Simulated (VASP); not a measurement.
# CaO (P6_3/mmc) in VASP: G0W0 quasiparticle levels with PBE

Aim: the G0W0 quasiparticle levels of CaO with PBE.

All numbers are computed with VASP 6.6.1; they aren't measurements. Logs are shortened: lines on timing, memory, paths and dates and some standing lists are left out, and cuts for length are marked.

**1. The cell of the first run**

The structure is hexagonal, space group P6_3/mmc (No. 194). Conventional cell: a = 3.981 Å, b = 3.981 Å, c = 4.770 Å, α = 90.00°, β = 90.00°, γ = 120.00°. Within 3.0 Å of Ca (site symmetry -6m2) lie 5 O at 2.30 to 2.39 Å. O (site symmetry -6m2) has 5 Ca at 2.30 to 2.39 Å within 3.0 Å.

**2. G0W0 quasiparticle levels, PBE**

Contents of POSCAR:

```
CaO
1.0
    3.9808380002      0.0000000000      0.0000000000
   -1.9904190001      3.4475068365      0.0000000000
    0.0000000000      0.0000000000      4.7704440691
Ca O
2 2
Direct
    0.3333333333      0.6666666667     -0.0625000000
    0.6666666667      0.3333333333      0.4375000000
    0.3333333333      0.6666666667      0.4375000000
    0.6666666667      0.3333333333      0.9375000000
```

Contents of INCAR.step1:

```
  PREC = Accurate
  ENCUT = 500
  EDIFF = 1E-8
  ISMEAR = 0
  SIGMA = 0.01
  LREAL = F
  LASPH = T
  NELM = 100
  ALGO = Normal
  LWAVE = T
  LCHARG = F
  GGA = PE
```

Contents of INCAR.step2:

```
  PREC = Accurate
  ENCUT = 500
  EDIFF = 1E-8
  ISMEAR = 0
  SIGMA = 0.01
  LREAL = F
  LASPH = T
  NELM = 1
  ALGO = Exact
  LWAVE = T
  LCHARG = F
  GGA = PE
  NBANDS = 122
  LOPTICS = T
  ISTART = 1
```

Contents of INCAR.step3:

```
  PREC = Accurate
  ENCUT = 500
  EDIFF = 1E-8
  ISMEAR = 0
  SIGMA = 0.01
  LREAL = F
  LASPH = T
  ALGO = EVGW0
  LWAVE = F
  LCHARG = F
  GGA = PE
  NELMGW = 1
  NBANDS = 122
  ENCUTGW = 80.0
  NOMEGA = 96
  PRECFOCK = Fast
  ISTART = 1
  NBANDSGW = 24
  OMEGAMAX = 30
```

Contents of KPOINTS:

```
Automatic mesh
0
Gamma
  6 6 4
```

Potentials or basis: VASP PAW PBE potentials, release 64 (Ca_sv_GW, O_GW).

Run with:

```
cat potpaw_PBE.64/Ca_sv_GW/POTCAR potpaw_PBE.64/O_GW/POTCAR > POTCAR
cp INCAR.step1 INCAR
mpirun -np 1 vasp_std > vasp.out
cp INCAR.step2 INCAR
mpirun -np 1 vasp_std > vasp.out
cp INCAR.step3 INCAR
mpirun -np 1 vasp_std > vasp.out
```

OUTCAR:

```text
PREC = Accurate
   ENCUT = 500
   EDIFF = 1E-8
   ISMEAR = 0
   LREAL = F
   LASPH = T
   GGA = PE
   NELMGW = 1
   ENCUTGW = 80.0
   PRECFOCK = Fast
   ISTART = 1

 ion  position               nearest neighbor table
   1  0.333  0.667  0.938-   4 2.30   4 2.30   4 2.30   3 2.39   3 2.39   2 3.31   2 3.31   2 3.31
                             2 3.31   2 3.31   2 3.31
   2  0.667  0.333  0.438-   3 2.30   3 2.30   3 2.30   4 2.39   4 2.39   1 3.31   1 3.31   1 3.31
                             1 3.31   1 3.31   1 3.31
   3  0.333  0.667  0.438-   2 2.30   2 2.30   2 2.30   1 2.39   1 2.39
   4  0.667  0.333  0.938-   1 2.30   1 2.30   1 2.30   2 2.39   2 2.39

  LATTYP: Found a hexagonal cell.
 ALAT       =     3.9808380002
 C/A-ratio  =     1.1983517211

  Lattice vectors:

 A1 = (   3.9808380002,   0.0000000000,   0.0000000000)
 A2 = (  -1.9904190001,   3.4475068365,   0.0000000000)
 A3 = (   0.0000000000,   0.0000000000,   4.7704440691)

Analysis of symmetry for initial positions (statically):
=====================================================================
 Subroutine PRICEL returns:
 Original cell was already a primitive cell.

 Routine SETGRP: Setting up the symmetry group for a
 hexagonal supercell.

 Subroutine GETGRP returns: Found 24 space group operations
 (whereof  6 operations were pure point group operations)
 out of a pool of 24 trial point group operations.

The static configuration has the point symmetry C_3v.
 The point group associated with its full space group is D_6h.

Analysis of symmetry for dynamics (positions and initial velocities):
=====================================================================
 Subroutine PRICEL returns:
 Original cell was already a primitive cell.

 Routine SETGRP: Setting up the symmetry group for a
 hexagonal supercell.

 Subroutine GETGRP returns: Found 24 space group operations
 (whereof  6 operations were pure point group operations)
 out of a pool of 24 trial point group operations.

The dynamic configuration has the point symmetry C_3v.
 The point group associated with its full space group is D_6h.

 Subroutine INISYM returns: Found 24 space group operations
 (whereof  6 operations are pure point group operations),
 and found     1 'primitive' translations

----------------------------------------------------------------------------------------

                                     Primitive cell

  volume of cell :      65.4694

  direct lattice vectors                    reciprocal lattice vectors
     3.980838000  0.000000000  0.000000000     0.251203390  0.145032345  0.000000000
    -1.990419000  3.447506837  0.000000000     0.000000000  0.290064689  0.000000000
     0.000000000  0.000000000  4.770444069     0.000000000  0.000000000  0.209624091

  length of vectors
     3.980838000  3.980838000  4.770444069     0.290064689  0.290064689  0.209624091

  position of ions in fractional coordinates (direct lattice)
     0.333333333  0.666666667  0.937500000
     0.666666667  0.333333333  0.437500000
     0.333333333  0.666666667  0.437500000
     0.666666667  0.333333333  0.937500000

  ion indices of the primitive-cell ions
   primitive index   ion index
                 1           1
                 2           2
                 3           3
                 4           4

----------------------------------------------------------------------------------------

 KPOINTS: Automatic mesh

Automatic generation of k-mesh.
 Grid dimensions read from file:
 generate k-points for:    6    6    4

 Generating k-lattice:

  Cartesian coordinates                     Fractional coordinates (reciprocal lattice)
     0.041867232  0.024172057  0.000000000     0.166666667  0.000000000  0.000000000
     0.000000000  0.048344115  0.000000000     0.000000000  0.166666667  0.000000000
     0.000000000  0.000000000  0.052406023     0.000000000  0.000000000  0.250000000

  Length of vectors
     0.048344115  0.048344115  0.052406023

  Shift w.r.t. Gamma in fractional coordinates (k-lattice)
     0.000000000  0.000000000  0.000000000

 Subroutine IBZKPT returns following result:
 ===========================================

 Found     21 irreducible k-points:

 Following reciprocal coordinates:
            Coordinates               Weight
  0.000000  0.000000  0.000000      1.000000
  0.166667  0.000000  0.000000      6.000000
  0.333333  0.000000  0.000000      6.000000
  0.500000  0.000000  0.000000      3.000000
  0.166667  0.166667  0.000000      6.000000
  0.333333  0.166667  0.000000     12.000000
[... 13 lines left out ...]
  0.333333  0.166667  0.500000     12.000000
  0.333333  0.333333  0.500000      2.000000
   k-points           NKPTS =     21   k-points in BZ     NKDIM =    144   number of bands    NBANDS=    122
   number of dos      NEDOS =    301   number of ions     NIONS =      4
   total plane-waves  NPLWV =  32400
   dimension x,y,z NGX =    30 NGY =   30 NGZ =   36
   dimension x,y,z NGXF=    60 NGYF=   60 NGZF=   72
   ions per type =               2   2
   NGX,Y,Z   is equivalent  to a cutoff of  12.53, 12.53, 12.55 a.u.
   NGXF,Y,Z  is equivalent  to a cutoff of  25.06, 25.06, 25.09 a.u.
 SYSTEM =  unknown system
   PREC   = accura    normal or accurate (medium, high low for compatibility)
   ISTART =      1    job   : 0-new  1-cont  2-samecut
   ICHARG =      0    charge: 1-file 2-atom 10-const
   ISPIN  =      1    spin polarized calculation?
   LNONCOLLINEAR =      F non collinear calculations
   LSORBIT =      F    spin-orbit coupling
   LASPH  =      T    aspherical Exc in radial PAW
   ENCUT  =  500.0 eV  36.75 Ry    6.06 a.u.   7.26  7.26  8.70*2*pi/ulx,y,z
   NELM   =     60;   NELMIN=  2; NELMDL=  0     # of ELM steps
   EDIFF  = 0.1E-07   stopping-criterion for ELM
   LREAL  =      F    real-space projection
   EDIFFG = 0.1E-06   stopping-criterion for IOM
   NSW    =      0    number of steps for IOM
   IBRION =     -1    ionic relax: 0-MD 1-quasi-New 2-CG
   NFREE  =      0    steps in history (QN), initial steepest desc. (CG)
   ISIF   =      0    stress and relaxation
   ISYM   =      3    0-nonsym 1-usesym 2-fastsym
   POTIM  = 0.5000    time-step for ionic-motion
   TEBEG  =    0.0;   TEEND  =   0.0 temperature during run
   PSTRESS=    0.0 pullay stress
   NELECT =      32.0000    total number of electrons
   NUPDOWN=      -1.0000    fix difference up-down
   EMIN   =  10.00;   EMAX   =-10.00  energy-range for DOS
   EFERMI =   0.00;   METHOD = LEGACY
   ISMEAR =     0;   SIGMA  =   0.01  broadening in eV -4-tet -1-fermi 0-gaus
   EFERMI_NEDOS =   21; number of points for ismear=-14 and -15
   IALGO  =     38    algorithm
   IMIX   =      4    mixing-type and parameters
     AMIX     =   0.40;   BMIX     =  1.00
     AMIX_MAG =   1.60;   BMIX_MAG =  1.00
  volume/ion in A,a.u.               =      16.37       110.45
  Fermi-wavevector in a.u.,A,eV,Ry     =   1.289571  2.436936 22.626407  1.662994
  Thomas-Fermi vector in A             =   2.421456
   LORBIT       =      0    0 simple, 1 ext, 2 COOP (PROOUT), +10 PAW based schemes
   GGA     = PE    functional components
   LHFCALC =     T    Hartree Fock is set to
   PRECFOCK=fast      Normal, Fast or Accurate (Low or Medium for compatibility)
   ENCUT4O =  -1.0   cutoff for four orbital integrals eV
   NKREDX  =     1    reduce k-point grid by
   NKREDY  =     1    reduce k-point grid by
   NKREDZ  =     1    reduce k-point grid by
   AEXX    =    1.0000 exact exchange contribution
   HFSCREEN=    0.0000 screening length (either q_TF or 0.3 A-1)
   HFSCREENC=   0.0000 screening length for correlation (either q_TF or 0.3 A-1)
   ENCUTFOCK=  -1.0 apply spherical cutoff to Coloumb kernel
   IVDW    =     0    specifies the selected vdW correction
   LEPSILON=     F    determine dielectric tensor
   LRPA    =     F    only Hartree local field effects (RPA)
   LRPAFORCE           =     F    calculate RPA forces
   ENCUTGW             =  80.0    cutoff for response function in eV
   ENCUTGWSOFT         =  64.0    soft cutoff for Coulomb kernel in GW response function in eV
   ENCUTLF             =  -1.0    cutoff for local field effects
   NELMGW              =     1    number of iterations in solving QP/BSE equation
   NELMHF              =     1    number of iterations in the inner HF iteration
   NKREDLFX            =     1    NKREDLFY  =   1   NKREDLFZ  =   1
 non-spin polarized calculation
 Gauss-broadening in eV      SIGMA  =   0.01
  energy-cutoff  :      500.00
  volume of cell :       65.47
 maximum number of plane-waves:      1683
 NGX is ok and might be reduce to    30
   NGX = 15   NGY = 15   NGZ = 17
 maximum number of plane-waves:       113
 NGX is ok and might be reduce to    14

 QP shifts <psi_nk| G(iteration)W_0 |psi_nk>: iteration 1
 for sc-GW calculations column KS-energies equals QP-energies in previous step
 and V_xc(KS)=  KS-energies - (<T + V_ion + V_H > + <T+V_H+V_ion>^1  + <V_x>^1)

 k-point   1 :       0.0000    0.0000    0.0000
  band No.  KS-energies  QP-energies   sigma(KS)   V_xc(KS)     V^pw_x(r,r')   Z            occupation Imag(sigma)

      1     -34.3057     -36.5463     -24.1812     -20.6600     -34.4406       0.6363       2.0000       0.6485
      2     -34.1708     -36.4495     -24.2953     -20.7980     -34.5433       0.6515       2.0000       0.6528
      3     -15.6534     -17.9755     -22.5396     -19.4717     -27.6449       0.7569       2.0000       0.3194
      4     -15.4052     -17.6775     -22.8367     -19.8226     -27.8591       0.7539       2.0000       0.2501
      5     -15.4052     -17.6775     -22.8367     -19.8226     -27.8591       0.7539       2.0000       0.2501
      6     -15.2047     -17.4541     -23.0198     -20.0402     -27.9984       0.7549       2.0000       0.2135
[... 16 lines left out ...]
     23      11.7800      14.3019     -11.6678     -14.9429      -6.8893       0.7700       0.0000      -0.1428
     24      11.9202      14.2877     -12.5465     -15.6162      -8.3418       0.7713       0.0000      -0.1272

 k-point   2 :       0.1667    0.0000    0.0000
  band No.  KS-energies  QP-energies   sigma(KS)   V_xc(KS)     V^pw_x(r,r')   Z            occupation Imag(sigma)

      1     -34.2944     -36.5358     -24.1879     -20.6720     -34.4489       0.6375       2.0000       0.6463
      2     -34.1754     -36.4509     -24.2885     -20.7938     -34.5396       0.6511       2.0000       0.6498
      3     -15.6158     -17.9348     -22.5770     -19.5170     -27.6744       0.7579       2.0000       0.3126
      4     -15.5209     -17.7278     -22.6630     -19.6844     -27.9155       0.7409       2.0000       0.2778
      5     -15.4285     -17.7099     -22.8099     -19.7886     -27.8388       0.7551       2.0000       0.2597
      6     -15.3444     -17.5211     -22.8073     -19.8622     -28.0564       0.7391       2.0000       0.2503
[... 16 lines left out ...]
     23      11.4714      13.5999     -11.4447     -14.1312      -7.2149       0.7923       0.0000      -0.1077
     24      11.7271      14.0428     -12.3409     -15.3445      -8.0365       0.7710       0.0000      -0.1350

 k-point   3 :       0.3333    0.0000    0.0000
  band No.  KS-energies  QP-energies   sigma(KS)   V_xc(KS)     V^pw_x(r,r')   Z            occupation Imag(sigma)

      1     -34.2672     -36.5069     -24.2050     -20.7010     -34.4692       0.6392       2.0000       0.6420
      2     -34.1893     -36.4555     -24.2711     -20.7806     -34.5285       0.6492       2.0000       0.6439
      3     -15.7318     -17.8490     -22.3649     -19.4459     -27.9852       0.7253       2.0000       0.3256
      4     -15.5836     -17.6676     -22.4973     -19.6104     -28.1392       0.7219       2.0000       0.3052
      5     -15.5206     -17.8224     -22.6730     -19.6322     -27.7504       0.7570       2.0000       0.2951
      6     -15.4710     -17.7663     -22.7634     -19.7281     -27.8041       0.7562       2.0000       0.2780
[... 470 lines left out ...]
      1     -34.2238     -36.4732     -24.2374     -20.7462     -34.5020       0.6443       2.0000       0.6336
      2     -34.2238     -36.4732     -24.2374     -20.7462     -34.5020       0.6443       2.0000       0.6336
      3     -16.0814     -18.0628     -21.9557     -19.1413     -28.0467       0.7040       2.0000       0.3860
      4     -16.0814     -18.0628     -21.9557     -19.1413     -28.0467       0.7040       2.0000       0.3860
      5     -15.3740     -17.6653     -22.8458     -19.8234     -27.8692       0.7581       2.0000       0.2707
      6     -15.3740     -17.6653     -22.8458     -19.8234     -27.8692       0.7581       2.0000       0.2707
[... 16 lines left out ...]
     23      11.8880      14.6151     -12.4917     -16.0119      -7.8776       0.7747       0.0000      -0.1297
     24      11.8880      14.6151     -12.4917     -16.0119      -7.8776       0.7747       0.0000      -0.1297

 k-point  21 :       0.3333    0.3333    0.5000
  band No.  KS-energies  QP-energies   sigma(KS)   V_xc(KS)     V^pw_x(r,r')   Z            occupation Imag(sigma)

      1     -34.2220     -36.4740     -24.2374     -20.7483     -34.5032       0.6455       2.0000       0.6322
      2     -34.2220     -36.4740     -24.2374     -20.7483     -34.5032       0.6455       2.0000       0.6322
      3     -16.1149     -18.0772     -21.9244     -19.1244     -28.0680       0.7008       2.0000       0.3915
      4     -16.1149     -18.0772     -21.9244     -19.1244     -28.0680       0.7008       2.0000       0.3915
      5     -15.4049     -17.7042     -22.8028     -19.7710     -27.8341       0.7584       2.0000       0.2830
      6     -15.4049     -17.7042     -22.8028     -19.7710     -27.8341       0.7584       2.0000       0.2830
[... 16 lines left out ...]
     23      11.8905      14.6724     -12.4705     -16.0622      -7.7949       0.7745       0.0000      -0.1301
     24      11.8905      14.6724     -12.4705     -16.0622      -7.7949       0.7745       0.0000      -0.1301
```

It took 44 min on 1 thread of Intel Xeon 8259CL, shared host; peak memory 1.3 GiB.

What came out:

- Quasiparticle gap: 4.30 eV
- Least direct quasiparticle gap: 4.30 eV
- Band gap of the starting levels on the mesh: 3.21 eV
- Least direct gap of the starting levels on the mesh: 3.21 eV

Caveat: bands, screening cutoff and mesh are small and nothing is extrapolated, so the quasiparticle values aren't converged; the structure was generated, so it needn't be the stable form of CaO.
